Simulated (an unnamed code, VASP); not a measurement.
Two plane-wave programs on MgTe

```
CELL_PARAMETERS angstrom
4.57764 0.00000 0.00000
-2.28882 3.96435 0.00000
0.00000 0.00000 7.45509
ATOMIC_POSITIONS crystal
Mg 0.33333 0.66667 0.99939
Mg 0.66667 0.33333 0.49939
Te 0.33333 0.66667 0.37561
Te 0.66667 0.33333 0.87561
```

Alike in both runs: task single point; functional HSE06; k mesh 6 × 6 × 2; no spin polarisation.

|  | VASP | unnamed code |
| --- | --- | --- |
| version | VASP 6.6.1 | unnamed code |
| potentials or method | VASP PAW PBE potentials, release 64 (Mg, Te) | plane waves, PAW |
| plane-wave cutoff (eV) | 520 | 420 |
| occupations | gaussian, width 0.01 eV | fixed |
| valence electrons in the cell | 16 | 52 |

|  | VASP | unnamed code | unnamed code less VASP |
| --- | --- | --- | --- |
| gap on the k mesh at the Fermi level (eV) | 3.21 | 3.32 | +0.111 |
| pressure (GPa) | -0.2 | -0.1 | +0.17 |

VASP's potentials hold 16 valence electrons a cell and the unnamed code's 52, so a difference there can come from the potentials and not from the codes. The unnamed code's warnings: stress exchange threshold loose, stress scf threshold loose.

The k mesh is coarse, so the values compare programs but aren't converged. Spin-orbit coupling is off throughout.

Time and hardware:

|  | VASP | unnamed code |
| --- | --- | --- |
| wall time | not given | 109 s |
| run on | 1 core | 4 threads |
| processor | Intel Xeon Platinum 8488C (Sapphire Rapids) | Intel Xeon at 2.7 GHz |
| launch command | `mpirun -np 1 vasp_std > vasp.out` | `dft run input.yaml --threads 4 --pin off --max-ram 4608MiB --backend cpu --events-out ev --progress --plain --runs-dir out` |

Each run was timed once on a shared host, so it is rough. A time includes anything else that the run computed. The unnamed code was a development build.
